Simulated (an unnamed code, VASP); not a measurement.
Al3InN4 in VASP and in the unnamed code

```
CELL_PARAMETERS angstrom
-3.23611 0.00000 0.00000
0.00000 5.60511 0.00000
1.61806 -2.80255 -5.18938
ATOMIC_POSITIONS crystal
In 0.75036 0.41702 0.50071
Al 0.25036 0.91702 0.50071
Al 0.00036 0.33369 0.00071
Al 0.50036 0.83369 0.00071
N 0.55964 0.22631 0.11929
N 0.05964 0.72631 0.11929
N 0.80964 0.14298 0.61929
N 0.30964 0.64298 0.61929
```

Alike in both runs: task single point; functional PBEsol; k mesh 6 × 6 × 6; occupations gaussian, width 0.1 eV; no spin polarisation.

|  | VASP | unnamed code |
| --- | --- | --- |
| version | VASP 6.6.1 | unnamed code |
| potentials or method | VASP PAW PBE potentials, release 64 (In_d, Al, N), cutoff 600 eV | scalar-relativistic, plane waves, PAW |
| valence electrons in the cell | 42 | 42 |

|  | VASP | unnamed code | unnamed code less VASP |
| --- | --- | --- | --- |
| gap on the k mesh at the Fermi level (eV) | 2.28 | 2.27 | -0.005 |
| least direct gap on the mesh (eV) | 2.28 | 2.27 | -0.005 |
| pressure (GPa) | 2.3 | 2.5 | +0.18 |
| traceless stress, the component that is largest in VASP (GPa) | -0.40 | -0.39 | +0.010 |
| rms of the force components (eV/Å) | 1.560 | 1.557 | -0.0033 |

VASP's potentials were made for PBE, not for PBEsol. Atom by atom the forces differ by 0.004 eV/Å (rms over components).

Run times:

- unnamed code: 4 s of wall time on 4 threads of an Arm Neoverse V2, started by `dft run input.yaml --threads 4 --pin off --max-ram 6144MiB --backend cpu --events-out ev --progress --plain --runs-dir out`.

Each run was timed once on a host shared with other jobs, which can slow it. A run may also have computed things that aren't shown. The unnamed code was a development build. These times show the scale of the cost.
